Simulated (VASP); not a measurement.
Te, 2 atoms in the cell. The typed cell holds 2 atoms: a = 4.450 Å, b = 4.450 Å, c = 4.450 Å, α = 59.98°, β = 59.98°, γ = 59.98°. This isn't the form of Te at room conditions, which is trigonal, of chains.

| Property | Result |
| --- | --- |
| Program | VASP 6.6.1 |
| Task | single point |
| Functional | PBE |
| Potentials or basis | VASP PAW PBE potentials, release 64 (Te) |
| Cutoff | 520 eV |
| k mesh | 12 × 12 × 12 |
| Occupations | fermi-dirac, width 0.05 eV |
| Spin | no spin polarisation |
| Dipole correction | no |
| Further INCAR settings | ALGO = Normal; EDIFF = 1e-07; NBANDS = 13 |

Potentials or basis: VASP PAW PBE potentials, release 64 (Te).

Launch:

```console
$ cat potpaw_PBE.64/Te/POTCAR > POTCAR
$ mpirun -np 1 vasp_std > vasp.out
```

Hardware: 1 thread of Intel(R) Xeon(R) 6975P-C (Granite Rapids), on a shared host.

Q: Estimate the wall time of this run.

A: It took 56 s on 1 thread of Intel(R) Xeon(R) 6975P-C (Granite Rapids) (shared host), peak memory 0.28 GiB. Counts: scf iterations 13, k points 189.
